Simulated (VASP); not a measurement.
Here is a VASP 6.6.1 calculation.

INCAR

```
SYSTEM = HN2Cl
PREC = Accurate
ENCUT = 520
EDIFF = 1E-6
ISMEAR = -1
SIGMA = 0.05
LREAL = Auto
LASPH = .True.
NELM = 60
ALGO = Normal
ISIF = 2
LWAVE = .False.
LCHARG = .True.
GGA = PS
LELF = .True.
LVHAR = .True.
NBANDS = 61
```

Contents of KPOINTS:

```
regular mesh
0
Gamma
  1 1 1
  0 0 0
```

The input POSCAR:

```
HN2Cl
1.0
    8.4319830000      0.0000000000      0.0000000000
    0.0000000000      8.4319830000      0.0000000000
    0.0000000000      0.0000000000      8.4319830000
N Cl H
10 5 5
Direct
    0.1708020521      0.8344063312      0.4507480625
    0.1111363721      0.7222856118      0.4513410428
    0.7318563142      0.1908803659      0.5558716141
    0.8625254581      0.2097489997      0.5901933151
    0.3072705436      0.1246681830      0.4615758832
    0.2699602217      0.1581122732      0.5835637951
    0.4236014233      0.4588956121      0.7175773481
    0.3131054700      0.5252145314      0.7450441966
    0.9952581736      0.5702335975      0.9217404731
    1.0353436434      0.5728545705      1.0437758236
    0.5343345687      0.4012460651      0.2034752679
    0.0814161983      0.1150974806     -0.0026091134
    0.7676367469      0.7223449099      0.3312388082
    0.4349747859      0.7419725585     -0.0059653820
    0.8279665649      0.8446886100      0.7173994540
    0.4116113612      0.4616233216      0.1230908554
    0.1549101795     -0.0128795326      0.0065939412
    0.7482225711      0.6313105707      0.4520407596
    0.4865759336      0.8248000500      0.1203750055
    0.7107936532      0.7502742830      0.6691071365
```

Potentials or basis: VASP PAW PBE potentials, release 64 (N, Cl, H).

Launch:

```console
$ cat potpaw_PBE.64/N/POTCAR potpaw_PBE.64/Cl/POTCAR potpaw_PBE.64/H/POTCAR > POTCAR
$ mpirun -np 1 vasp_gam > vasp.out
```

Question: Predict the largest force.

Answer: 7.293 eV/Å.

Question: Estimate the pressure.

Answer: 0.7 GPa.

Forces in eV/Å, atoms in the order of the input:
```
N    3.335  6.122 -0.110
N   -3.298 -6.504  0.088
N    4.872  0.773  1.254
N   -4.886 -0.622 -1.324
N    0.095  0.249  0.051
N    0.053  0.043 -0.049
N    0.125 -0.048 -0.069
N   -0.071 -0.003 -0.061
N   -1.567 -0.221 -4.562
N    1.540  0.117  4.627
Cl  -0.968  0.221 -0.561
Cl  -0.721  1.201 -0.073
Cl  -0.164  0.117 -0.198
Cl   0.327  0.961  1.092
Cl  -0.935 -0.709 -0.172
H    0.970 -0.386  0.634
H    0.756 -1.234  0.077
H    0.047 -0.116 -0.092
H   -0.365 -0.756 -1.031
H    0.855  0.794  0.480
```

Caveat: the k points lie up to 0.75 Å⁻¹ apart; the standard files for N, O and F lose accuracy on very short bonds; the atoms stand as in a frame of molecular dynamics; the PAW data sets were made with another functional, which shifts forces and pressure a little.

Cost: the PBEsol single point behind this (20 atoms in its input) took 57 s of wall time on one MPI rank of Intel Xeon 6975P-C (Granite Rapids). The host was shared with other jobs.
